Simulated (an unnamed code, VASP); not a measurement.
# CsBr: VASP beside the unnamed code

Contents of INCAR:

```
SYSTEM = CsBr
PREC     = Accurate       ! precision mode
ENCUT    = 500            ! plane-wave cutoff, eV
EDIFF    = 1E-6           ! SCF threshold, eV
ISMEAR   = 0              ! smearing method
SIGMA    = 0.1            ! smearing width, eV
LREAL    = .False.        ! projectors in reciprocal space
LASPH    = .True.         ! aspherical terms in the spheres
NELM     = 120            ! most SCF steps
ALGO     = Normal         ! electronic algorithm
ISIF     = 2              ! what is computed and relaxed
LWAVE    = .False.        ! write WAVECAR
LCHARG   = .False.        ! write CHGCAR
GGA      = PE             ! functional
NBANDS   = 15             ! bands
GGA_COMPAT= .False.
```

KPOINTS

```
regular mesh
0
Gamma
  4 4 4
  0 0 0
```

The input POSCAR:

```
CsBr
1.0
    0.0000000000      3.6780206192      3.6780206192
    3.6780206192      0.0000000000      3.6780206192
    3.6780206192      3.6780206192      0.0000000000
Cs Br
1 1
Direct
    0.0000000000      0.0000000000      0.0000000000
    0.5000000000      0.5000000000      0.5000000000
```

Input for the unnamed code:

```yaml
crystal:
  lattice:
    - [0.0, 3.6780206192, 3.6780206192]
    - [3.6780206192, 0.0, 3.6780206192]
    - [3.6780206192, 3.6780206192, 0.0]
  atoms:
    - { symbol: Cs, position: [0.0, 0.0, 0.0] }
    - { symbol: Br, position: [0.5, 0.5, 0.5] }
basis:
  ecutwfc: 420
kpoints:
  mp_grid: { grid: [4, 4, 4] }
hamiltonian:
  xc: pbe
scf:
  occupations: { method: gaussian, width: 0.1 }
output:
  forces: true
  stress: true
  eigenvalues: true
```

Alike in both runs: task single point; functional PBE; k mesh 4 × 4 × 4; occupations gaussian, width 0.1 eV; no spin polarisation.

|  | VASP | unnamed code |
| --- | --- | --- |
| version | VASP 6.6.1 | unnamed code |
| potentials or method | VASP PAW PBE potentials, release 64 (Cs_sv, Br), cutoff 500 eV | scalar-relativistic, plane waves, PAW |
| valence electrons in the cell | 16 | 16 |

The unnamed code gave:

- gap on the k mesh at the Fermi level (eV): 4.31
- least direct gap on the mesh (eV): 4.31
- pressure (GPa): 0.2

Estimate VASP's values.

gap on the k mesh at the Fermi level (eV): 4.30; least direct gap on the mesh (eV): 4.30; pressure (GPa): 0.2.

With one functional, cell and mesh, what is left measures potentials, basis and numerics.

Neither program's run includes spin-orbit coupling.
